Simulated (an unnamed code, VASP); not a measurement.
# One calculation of Co, two programs

The input POSCAR:

```
Co
1.0
    0.0000000000      2.4586672351      2.4586672351
    2.4586672351      0.0000000000      2.4586672351
    2.4586672351      2.4586672351      0.0000000000
Co
2
Direct
    0.1250000000      0.1250000000      0.1250000000
    0.8750000000      0.8750000000      0.8750000000
```

Contents of INCAR.step1:

```
ALGO = Normal
EDIFF = 1E-4
ENCUT = 520
GGA = PE
ISMEAR = -1
LASPH = True
LCHARG = False
LREAL = False
LWAVE = True
NBANDS = 16
NELM = 60
PREC = Accurate
SIGMA = 0.1
```

The input INCAR.step2:

```
ALGO = Normal
EDIFF = 1E-6
ENCUT = 520
ISIF = 2
ISMEAR = -1
ISTART = 1
LASPH = True
LCHARG = False
LMIXTAU = True
LREAL = False
LWAVE = False
METAGGA = R2SCAN
NBANDS = 16
NELM = 60
PREC = Accurate
SIGMA = 0.1
```

KPOINTS

```
k-points
0
Gamma
  13 13 13
```

Input for the unnamed code:

```yaml
crystal:
  lattice:
    - [0.0, 2.4586672351, 2.4586672351]
    - [2.4586672351, 0.0, 2.4586672351]
    - [2.4586672351, 2.4586672351, 0.0]
  atoms:
    - { symbol: Co, position: [0.125, 0.125, 0.125] }
    - { symbol: Co, position: [0.875, 0.875, 0.875] }
hamiltonian:
  xc: r2scan
  pseudopotentials:
    kind: paw
    paw:
      Co: "pseudopotentials/Co.paw"
basis:
  ecutwfc: 500
  fft_grid_basis: typed
kpoints:
  mp_grid: { grid: [13, 13, 13], shift: [0, 0, 0] }
magnetization:
  spin_polarized: false
scf:
  occupations: { method: fermi_dirac, width: 0.1 }
  lower_state_search: "off"
output:
  stress: true
  write_density: true
  write_potential: true
  elf: true
  volumetric_format: npy
```

Alike in both runs: task single point; functional r2SCAN; k mesh 13 × 13 × 13; occupations fermi-dirac, width 0.1 eV; no spin polarisation.

|  | VASP | unnamed code |
| --- | --- | --- |
| version | VASP 6.6.1 | unnamed code |
| potentials or method | VASP PAW PBE potentials, release 64 (Co) | plane waves (500 eV) with PAW, scalar-relativistic |
| plane-wave cutoff (eV) | 520 | 500 |
| valence electrons in the cell | 18 | 34 |

|  | VASP | unnamed code | unnamed code less VASP |
| --- | --- | --- | --- |
| pressure (GPa) | -5.5 | -5.4 | +0.14 |

VASP's potentials were made for PBE, not for r2SCAN. VASP's potentials hold 18 valence electrons a cell and the unnamed code's 34, so a difference there can come from the potentials and not from the codes.

Cost of the runs:

|  | unnamed code | VASP |
| --- | --- | --- |
| wall time | 14 s | not given |
| run on | 1 thread | 1 core |
| processor | Intel Xeon Platinum 8259CL (Skylake/Cascade Lake) | AMD EPYC 9R45 (Zen 5) |
| launch command | `dft run input.yaml --threads 1 --pin off --max-ram 3584MiB --backend cpu --events-out ev --progress --plain --runs-dir out` | `mpirun -np 1 vasp_std > vasp.out` |

Each run was timed once on a shared host, so it is rough. A run may also have computed things that aren't shown. The unnamed code was a development build.
